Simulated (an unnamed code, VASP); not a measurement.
# One calculation of RbH2, two programs

Contents of INCAR:

```
PREC = Accurate
ENCUT = 1230
EDIFF = 1E-7
ISMEAR = 0
SIGMA = 0.1
LREAL = F
LASPH = T
NELM = 120
ALGO = Normal
ISIF = 3
LWAVE = F
LCHARG = F
GGA = PE
IBRION = 2
NSW = 90
EDIFFG = -0.04
GGA_COMPAT = F
NELMIN = 4
```

The input KPOINTS:

```
Automatic mesh
0
Gamma
  4 4 4
```

Contents of POSCAR:

```
RbH2
1.0
    4.5839866600      0.0000000000      0.0000000000
    0.0000000000      4.5839866600      0.0000000000
    0.0000000000      0.0000000000      4.7703265400
Rb H
2 4
Direct
    0.0000000000      0.0000000000      0.0000000000
    0.5000000000      0.5000000000      0.5000000000
    0.4298980200      0.5701019800      0.0000000000
    0.5701019800      0.4298980200      0.0000000000
    0.9298980200      0.9298980200      0.5000000000
    0.0701019800      0.0701019800      0.5000000000
```

Input for the unnamed code:

```yaml
crystal:
  lattice:
    - [4.58398666, 0.0, 0.0]
    - [0.0, 4.58398666, 0.0]
    - [0.0, 0.0, 4.77032654]
  atoms:
    - { symbol: Rb, position: [0.0, 0.0, 0.0] }
    - { symbol: Rb, position: [0.5, 0.5, 0.5] }
    - { symbol: H, position: [0.42989802, 0.57010198, 0.0] }
    - { symbol: H, position: [0.57010198, 0.42989802, 0.0] }
    - { symbol: H, position: [0.92989802, 0.92989802, 0.5] }
    - { symbol: H, position: [0.07010198, 0.07010198, 0.5] }
basis:
  ecutwfc: 420
kpoints:
  mp_grid: { grid: [4, 4, 4] }
hamiltonian:
  xc: pbe
scf:
  occupations: { method: gaussian, width: 0.1 }
  lower_state_search: "off"
output:
  forces: true
  stress: true
  eigenvalues: true
relax:
  adjacent_minimum: "off"
  f_tol: 0.04
  max_steps: 70
  cell: { stress_tol: 0.4 }
```

Alike in both runs: task relaxation of cell and atoms; functional PBE; k mesh 4 × 4 × 4; occupations gaussian, width 0.1 eV; no spin polarisation.

|  | VASP | unnamed code |
| --- | --- | --- |
| version | VASP 6.6.1 | unnamed code |
| potentials or method | VASP PAW PBE potentials, release 64 (Rb_sv, H_h) | scalar-relativistic, plane waves, PAW |
| plane-wave cutoff (eV) | 1230 | 420 |
| valence electrons in the cell | 22 | 22 |

The unnamed code gave:

- gap on the k mesh at the Fermi level, each at its own relaxed structure (eV): none
- relaxed volume (Å³/atom): 40.87
- relaxed length of the cell vector where the two differ most in proportion (Å): 5.942

Problem. Which values does VASP return?

Solution. gap on the k mesh at the Fermi level, each at its own relaxed structure (eV): none; relaxed volume (Å³/atom): 36.41; relaxed length of the cell vector where the two differ most in proportion (Å): 5.616.

A gap of «none» marks a metal or a gap that the smearing closes. One of these differences is far larger than is usual between the two programs; its cause wasn't traced.

Noted on VASP's run: the volume moved by over 15 %.

How long it took:

|  | unnamed code | VASP |
| --- | --- | --- |
| wall time | 66 s | not given |
| run on | 1 thread | 1 core |
| processor | AMD EPYC (Zen 3) | Intel Xeon Platinum 8259CL (Skylake/Cascade Lake) |
| launch command | `dft run input.yaml --threads 1 --pin off --max-ram 2560MiB --backend cpu --events-out ev --progress --plain --runs-dir out` | `mpirun -np 1 vasp_std > vasp.out` |

Each run was timed once on a shared host, so it is rough. The unnamed code's time covers its whole relaxation, of 14 steps. The unnamed code was a development build. These times show the scale of the cost.
